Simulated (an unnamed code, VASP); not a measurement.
# CaHfO: VASP beside the unnamed code

File INCAR:

```
SYSTEM = CaHfO
PREC = Accurate
ENCUT = 600
EDIFF = 1E-7
ISMEAR = 0
SIGMA = 0.1
LREAL = .False.
LASPH = .True.
NELM = 100
ALGO = Fast
ISIF = 3
LWAVE = .False.
LCHARG = .False.
GGA = PE
IBRION = 2
NSW = 90
EDIFFG = -0.04
```

KPOINTS

```
Automatic mesh
0
Gamma
  6 6 4
  0 0 0
```

The input POSCAR:

```
CaHfO
1.0
    3.5747411097      0.0000000000      0.0000000000
    0.0000000000      3.5747411097      0.0000000000
    0.0000000000      0.0000000000      4.2534691060
Ca Hf O
1 1 1
Direct
    0.0000000000      0.0000000000      0.0000000000
    0.5000000000      0.5000000000      0.5000000000
    0.5000000000      0.5000000000      0.0000000000
```

Input for the unnamed code:

```yaml
crystal:
  lattice:
    - [3.5747410923, 0.0, 0.0]
    - [0.0, 3.5747410923, 0.0]
    - [0.0, 0.0, 4.2534691163]
  atoms:
    - { symbol: Ca, position: [0.0, 0.0, 0.0] }
    - { symbol: Hf, position: [0.5, 0.5, 0.5] }
    - { symbol: O, position: [0.5, 0.5, 0.0] }
basis:
  ecutwfc: 420
kpoints:
  mp_grid: { grid: [6, 6, 4] }
hamiltonian:
  xc: pbe
scf:
  occupations: { method: gaussian, width: 0.1 }
  lower_state_search: "off"
output:
  forces: true
  stress: true
  eigenvalues: true
relax:
  adjacent_minimum: "off"
  f_tol: 0.04
  max_steps: 70
  cell: { stress_tol: 0.4 }
```

Alike in both runs: task relaxation of cell and atoms; functional PBE; k mesh 6 × 6 × 4; occupations gaussian, width 0.1 eV; no spin polarisation.

|  | VASP | unnamed code |
| --- | --- | --- |
| version | VASP 6.6.1 | unnamed code |
| potentials or method | VASP PAW PBE potentials, release 64 (Ca_sv, Hf_pv, O) | scalar-relativistic, plane waves, PAW |
| plane-wave cutoff (eV) | 600 | 420 |
| valence electrons in the cell | 26 | 42 |

|  | VASP | unnamed code | unnamed code less VASP |
| --- | --- | --- | --- |
| gap on the k mesh at the Fermi level, each at its own relaxed structure (eV) | none | none | - |
| relaxed volume (Å³/atom) | 18.09 | 18.12 | +0.027 |
| relaxed length of the cell vector where the two differ most in proportion (Å) | 4.231 | 4.253 | +0.0227 |

A gap of «none» marks a metal or a gap that the smearing closes. VASP's potentials hold 26 valence electrons a cell and the unnamed code's 42, so a difference there can come from the potentials and not from the codes.

The k mesh is coarse, so the values compare programs but aren't converged. Spin-orbit coupling is off throughout.

How long it took:

|  | VASP | unnamed code |
| --- | --- | --- |
| wall time | not given | 2.8 s |
| run on | 1 core | 1 thread |
| processor | virtual AMD Turin | Intel Xeon 6975P-C (Granite Rapids) |
| launch command | `mpirun -np 1 vasp_std > vasp.out` | `dft run input.yaml --threads 1 --pin off --max-ram 2560MiB --backend cpu --events-out ev --progress --plain --runs-dir out` |

Each time is that of a single run on a host shared with other jobs, which can slow it. The unnamed code's time covers its whole relaxation, of 2 steps. The unnamed code was a development build.
